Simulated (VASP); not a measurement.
# MoS2 in VASP: a series of runs

The runs below take MoS2 through relaxation of the atoms, with PBE.

All numbers are computed with VASP 6.6.1; they aren't measurements. Logs are shortened: lines on timing, memory, paths and dates and some standing lists are left out, and cuts for length are marked.

**1. The cell of the first run**

The cell holds a sheet with vacuum, 3 atoms: a = 3.169 Å, b = 3.169 Å, c = 18.120 Å, α = 90.00°, β = 90.00°, γ = 120.00°.

**2. Relaxation of the atoms, PBE**

INCAR reads:

```
ALGO = Normal
EDIFF = 1E-7
EDIFFG = -5E-4
ENCUT = 450
GGA = PE
GGA_COMPAT = False
IBRION = 2
ISIF = 2
ISMEAR = 0
LASPH = True
LCHARG = False
LREAL = False
LWAVE = False
NELM = 120
NELMDL = -8
NELMIN = 4
NSW = 80
PREC = Accurate
SIGMA = 0.01
```

KPOINTS reads:

```
k-points
0
Gamma
  12 12 1
```

POSCAR reads:

```
MoS2
1.0
    3.1687627278      0.0000000000      0.0000000000
   -1.5843813639      2.7442290208      0.0000000000
    0.0000000000      0.0000000000     18.1200000000
S Mo
2 1
Direct
    0.3333333333      0.6666666667      0.4137583191
    0.3333333333      0.6666666667      0.5862416809
    0.6666666667      0.3333333333      0.5000000000
```

Potentials or basis: VASP PAW PBE potentials, release 64 (S, Mo_sv).

Run with:

```bash
cat potpaw_PBE.64/S/POTCAR potpaw_PBE.64/Mo_sv/POTCAR > POTCAR
mpirun -np 1 vasp_std > vasp.out
```

OUTCAR:

```text
EDIFF = 1E-7
   EDIFFG = -5E-4
   ENCUT = 450
   GGA = PE
   IBRION = 2
   ISIF = 2
   ISMEAR = 0
   LASPH = True
   LREAL = False
   NELM = 120
   NELMDL = -8
   NELMIN = 4
   NSW = 80
   PREC = Accurate

 ion  position               nearest neighbor table
   1  0.333  0.667  0.414-   3 2.41   3 2.41   3 2.41
   2  0.333  0.667  0.586-   3 2.41   3 2.41   3 2.41
   3  0.667  0.333  0.500-   1 2.41   2 2.41   1 2.41   2 2.41   1 2.41   2 2.41

  LATTYP: Found a hexagonal cell.
 ALAT       =     3.1687627278
 C/A-ratio  =     5.7183202267

  Lattice vectors:

 A1 = (   3.1687627278,   0.0000000000,   0.0000000000)
 A2 = (  -1.5843813639,   2.7442290208,   0.0000000000)
 A3 = (   0.0000000000,   0.0000000000,  18.1200000000)

Analysis of symmetry for initial positions (statically):
=====================================================================
 Subroutine PRICEL returns:
 Original cell was already a primitive cell.

 Routine SETGRP: Setting up the symmetry group for a
 hexagonal supercell.

 Subroutine GETGRP returns: Found 12 space group operations
 (whereof 12 operations were pure point group operations)
 out of a pool of 24 trial point group operations.

The static configuration has the point symmetry D_3h.

Analysis of symmetry for dynamics (positions and initial velocities):
=====================================================================
 Subroutine PRICEL returns:
 Original cell was already a primitive cell.

 Routine SETGRP: Setting up the symmetry group for a
 hexagonal supercell.

 Subroutine GETGRP returns: Found 12 space group operations
 (whereof 12 operations were pure point group operations)
 out of a pool of 24 trial point group operations.

The dynamic configuration has the point symmetry D_3h.

 Subroutine INISYM returns: Found 12 space group operations
 (whereof 12 operations are pure point group operations),
 and found     1 'primitive' translations

----------------------------------------------------------------------------------------

                                     Primitive cell

  volume of cell :     157.5681

  direct lattice vectors                    reciprocal lattice vectors
     3.168762728  0.000000000  0.000000000     0.315580586  0.182200537  0.000000000
    -1.584381364  2.744229021  0.000000000     0.000000000  0.364401073  0.000000000
     0.000000000  0.000000000 18.120000000     0.000000000  0.000000000  0.055187638

  length of vectors
     3.168762728  3.168762728 18.120000000     0.364401073  0.364401073  0.055187638

  position of ions in fractional coordinates (direct lattice)
     0.333333333  0.666666667  0.413758319
     0.333333333  0.666666667  0.586241681
     0.666666667  0.333333333  0.500000000

  ion indices of the primitive-cell ions
   primitive index   ion index
                 1           1
                 2           2
                 3           3

----------------------------------------------------------------------------------------

 KPOINTS: k-points

Automatic generation of k-mesh.
 Grid dimensions read from file:
 generate k-points for:   12   12    1

 Generating k-lattice:

  Cartesian coordinates                     Fractional coordinates (reciprocal lattice)
     0.026298382  0.015183378  0.000000000     0.083333333  0.000000000  0.000000000
     0.000000000  0.030366756  0.000000000     0.000000000  0.083333333  0.000000000
     0.000000000  0.000000000  0.055187638     0.000000000  0.000000000  1.000000000

  Length of vectors
     0.030366756  0.030366756  0.055187638

  Shift w.r.t. Gamma in fractional coordinates (k-lattice)
     0.000000000  0.000000000  0.000000000

 Subroutine IBZKPT returns following result:
 ===========================================

 Found     19 irreducible k-points:

 Following reciprocal coordinates:
            Coordinates               Weight
  0.000000  0.000000  0.000000      1.000000
  0.083333  0.000000  0.000000      6.000000
  0.166667  0.000000  0.000000      6.000000
  0.250000 -0.000000  0.000000      6.000000
  0.333333 -0.000000  0.000000      6.000000
  0.416667 -0.000000  0.000000      6.000000
[... 11 lines left out ...]
  0.333333  0.250000  0.000000     12.000000
  0.333333  0.333333  0.000000      2.000000
   k-points           NKPTS =     19   k-points in BZ     NKDIM =     19   number of bands    NBANDS=     17
   number of dos      NEDOS =    301   number of ions     NIONS =      3
   total plane-waves  NPLWV =  72576
   dimension x,y,z NGX =    24 NGY =   24 NGZ =  126
   dimension x,y,z NGXF=    48 NGYF=   48 NGZF=  252
   ions per type =               2   1
   NGX,Y,Z   is equivalent  to a cutoff of  12.59, 12.59, 11.56 a.u.
   NGXF,Y,Z  is equivalent  to a cutoff of  25.18, 25.18, 23.12 a.u.
 SYSTEM =  unknown system
   PREC   = accura    normal or accurate (medium, high low for compatibility)
   ISTART =      0    job   : 0-new  1-cont  2-samecut
   ICHARG =      2    charge: 1-file 2-atom 10-const
   ISPIN  =      1    spin polarized calculation?
   LNONCOLLINEAR =      F non collinear calculations
   LSORBIT =      F    spin-orbit coupling
   LASPH  =      T    aspherical Exc in radial PAW
   ENCUT  =  450.0 eV  33.07 Ry    5.75 a.u.   5.48  5.48 31.34*2*pi/ulx,y,z
   NELM   =    120;   NELMIN=  4; NELMDL= -8     # of ELM steps
   EDIFF  = 0.1E-06   stopping-criterion for ELM
   LREAL  =      F    real-space projection
   EDIFFG = -.5E-03   stopping-criterion for IOM
   NSW    =     80    number of steps for IOM
   IBRION =      2    ionic relax: 0-MD 1-quasi-New 2-CG
   NFREE  =      1    steps in history (QN), initial steepest desc. (CG)
   ISIF   =      2    stress and relaxation
   ISYM   =      2    0-nonsym 1-usesym 2-fastsym
   POTIM  = 0.5000    time-step for ionic-motion
   TEBEG  =    0.0;   TEEND  =   0.0 temperature during run
   PSTRESS=    0.0 pullay stress
   NELECT =      26.0000    total number of electrons
   NUPDOWN=      -1.0000    fix difference up-down
   EMIN   =  10.00;   EMAX   =-10.00  energy-range for DOS
   EFERMI =   0.00;   METHOD = LEGACY
   ISMEAR =     0;   SIGMA  =   0.01  broadening in eV -4-tet -1-fermi 0-gaus
   EFERMI_NEDOS =   21; number of points for ismear=-14 and -15
   IALGO  =     38    algorithm
   IMIX   =      4    mixing-type and parameters
     AMIX     =   0.40;   BMIX     =  1.00
     AMIX_MAG =   1.60;   BMIX_MAG =  1.00
  volume/ion in A,a.u.               =      52.52       354.44
  Fermi-wavevector in a.u.,A,eV,Ry     =   0.897931  1.696844 10.970118  0.806281
  Thomas-Fermi vector in A             =   2.020577
   LORBIT       =      0    0 simple, 1 ext, 2 COOP (PROOUT), +10 PAW based schemes
   GGA     = PE    functional components
   LHFCALC =     F    Hartree Fock is set to
   AEXX    =    0.0000 exact exchange contribution
   IVDW    =     0    specifies the selected vdW correction
   LEPSILON=     F    determine dielectric tensor
   LRPA    =     F    only Hartree local field effects (RPA)
 conjugate gradient relaxation of ions
 non-spin polarized calculation
 Gauss-broadening in eV      SIGMA  =   0.01
  energy-cutoff  :      450.00
  volume of cell :      157.57
 maximum number of plane-waves:      3507
 NGX is ok and might be reduce to    24

--------------------------------------- Ionic step        1  -------------------------------------------

 number of electron      26.0000000 magnetization

 Free energy of the ion-electron system (eV)
  ---------------------------------------------------
  ext. energy  EPLUGINS =         0.00000000
  ---------------------------------------------------
  free energy    TOTEN  =       -21.84922220 eV

  energy without entropy =      -21.84922220  energy(sigma->0) =      -21.84922220

------------------------ aborting loop because EDIFF is reached ----------------------------------------

  FORCE on cell =-STRESS in cart. coord.  units (eV):
  Direction    XX          YY          ZZ          XY          YZ          ZX
  --------------------------------------------------------------------------------------
  -------------------------------------------------------------------------------------
  Total        0.5026853      0.5026853      0.2278858      0.0000000     -0.0000000     -0.0000000
  in kB        5.1113837      5.1113837      2.3171789      0.0000000     -0.0000000     -0.0000000
  external PRESSURE =       4.1799821 kB  Pullay stress =       0.0000000 kB

 VOLUME and BASIS-vectors are now :
 -----------------------------------------------------------------------------
  energy-cutoff  :      450.00
  volume of cell :      157.57
      direct lattice vectors                 reciprocal lattice vectors
     3.168762728  0.000000000  0.000000000     0.315580586  0.182200537  0.000000000
    -1.584381364  2.744229021  0.000000000     0.000000000  0.364401073  0.000000000
     0.000000000  0.000000000 18.120000000     0.000000000  0.000000000  0.055187638
[... 38 lines left out ...]
 POSITION                                       TOTAL-FORCE (eV/Angst)
 -----------------------------------------------------------------------------------
     -0.00000      1.82949      7.49305        -0.000000      0.000000     -0.008421
     -0.00000      1.82949     10.62695        -0.000000      0.000000      0.008421
      1.58438      0.91474      9.06000         0.000000      0.000000      0.000000
 -----------------------------------------------------------------------------------
    total drift:                               -0.000000      0.000000      0.000000

  FREE ENERGIE OF THE ION-ELECTRON SYSTEM (eV)
  ---------------------------------------------------
  free  energy   TOTEN  =       -21.8496292798 eV

  energy  without entropy=      -21.8496292798  energy(sigma->0) =      -21.84962928

--------------------------------------- Ionic step        3  -------------------------------------------

 number of electron      26.0000001 magnetization

 Free energy of the ion-electron system (eV)
  ---------------------------------------------------
  ext. energy  EPLUGINS =         0.00000000
  ---------------------------------------------------
  free energy    TOTEN  =       -21.84963281 eV

  energy without entropy =      -21.84963281  energy(sigma->0) =      -21.84963281

 E-fermi :  -1.4884     XC(G=0):  -4.2468

 val. band max:       -1.5784427659   @ k =   0.3333   0.3333   0.0000
 cond. band min:       0.1564426163   @ k =   0.3333   0.3333   0.0000
 fundamental gap:      1.7348853823
 Fermi energy:        -1.4884350511

 k-point     1 :       0.0000    0.0000    0.0000
  band No.  band energies     occupation
      1     -62.4262      2.00000
      2     -36.5754      2.00000
      3     -36.3544      2.00000
      4     -36.3544      2.00000
      5     -15.6817      2.00000
      6     -14.3897      2.00000
[... 9 lines left out ...]
     16       1.4574      0.00000
     17       1.4574      0.00000
[... 380 lines left out ...]
 POSITION                                       TOTAL-FORCE (eV/Angst)
 -----------------------------------------------------------------------------------
     -0.00000      1.82949      7.49258        -0.000000      0.000000      0.000122
     -0.00000      1.82949     10.62742        -0.000000      0.000000     -0.000122
      1.58438      0.91474      9.06000         0.000000     -0.000000     -0.000000
 -----------------------------------------------------------------------------------
    total drift:                               -0.000000      0.000000      0.000000

  FREE ENERGIE OF THE ION-ELECTRON SYSTEM (eV)
  ---------------------------------------------------
  free  energy   TOTEN  =       -21.8496328138 eV

  energy  without entropy=      -21.8496328138  energy(sigma->0) =      -21.84963281

 reached required accuracy - stopping structural energy minimisation
```

Wall time 1.8 min (1 thread of Oxide Virtual Turin-like, shared host); peak memory 0.24 GiB.

What came out:

```
Free energy               : -21.8496 eV
Energy gained by relaxing : 0.1 meV/atom
Ionic steps               : 3
Band gap on the k mesh    : 1.73 eV
```

The path:
| step | energy change (eV) | largest force (eV/Å) | pressure (GPa) |
| --- | --- | --- | --- |
| 1 | 0.0000 | 0.0882 | 0.42 |
| 2 | -0.0004 | 0.0084 | 0.28 |
| 3 | -0.0004 | 0.0001 | 0.26 |

Final structure:
```
CELL_PARAMETERS angstrom
3.16876 0.00000 0.00000
-1.58438 2.74423 0.00000
0.00000 0.00000 18.12000
ATOMIC_POSITIONS crystal
S 0.33333 0.66667 0.41350
S 0.33333 0.66667 0.58650
Mo 0.66667 0.33333 0.50000
```

**3. Relaxation of the atoms, PBE**

This run uses another cell than the first one.

INCAR reads:

```
SYSTEM = MoS2
PREC = Accurate
ENCUT = 450
EDIFF = 1E-7
ISMEAR = 0
SIGMA = 0.01
LREAL = .False.
LASPH = .True.
NELM = 120
ALGO = Normal
ISIF = 2
LWAVE = .False.
LCHARG = .False.
GGA = PE
IBRION = 2
NSW = 80
EDIFFG = -5E-4
GGA_COMPAT = .False.
NELMIN = 4
NELMDL = -8
```

KPOINTS reads:

```
Automatic mesh
0
Gamma
  12 12 1
  0 0 0
```

POSCAR reads:

```
MoS2
1.0
    3.1846861586      0.0000000000      0.0000000000
   -1.5923430793      2.7580191164      0.0000000000
    0.0000000000      0.0000000000     18.1200000000
S Mo
2 1
Direct
    0.3333333333      0.6666666667      0.4137583191
    0.3333333333      0.6666666667      0.5862416809
    0.6666666667      0.3333333333      0.5000000000
```

Potentials or basis: VASP PAW PBE potentials, release 64 (S, Mo_sv).

Run with:

```bash
cat potpaw_PBE.64/S/POTCAR potpaw_PBE.64/Mo_sv/POTCAR > POTCAR
mpirun -np 1 vasp_std > vasp.out
```

Run time: 80 s. Hardware: 1 thread of Oxide Virtual Turin-like, shared host; peak memory 0.24 GiB.

The run converged. Its results:

```
Free energy               : -21.8519 eV
Energy gained by relaxing : 0.0 meV/atom
Ionic steps               : 3
Band gap on the k mesh    : 1.66 eV (least direct gap 1.68 eV)
```

Final structure:
```
S Mo
1.0
     3.18469    0.00000    0.00000
    -1.59234    2.75802    0.00000
     0.00000    0.00000   18.12000
S Mo
2 1
Direct
  0.33333 0.66667 0.41379
  0.33333 0.66667 0.58621
  0.66667 0.33333 0.50000
```

Levels at points of the mesh, in eV from the valence-band top:
| k point | band 9 | band 10 | band 11 | band 12 | band 13 | band 14 | band 15 | band 16 | band 17 |
| --- | --- | --- | --- | --- | --- | --- | --- | --- | --- |
| (0.00, 0.00, 0.00) | -2.60 | -1.77 | -1.50 | -1.50 | 0.00 | 2.76 | 2.76 | 3.01 | 3.01 |
| (0.50, 0.00, 0.00) | -4.06 | -3.15 | -1.87 | -0.98 | -0.63 | 2.24 | 2.75 | 3.88 | 4.31 |
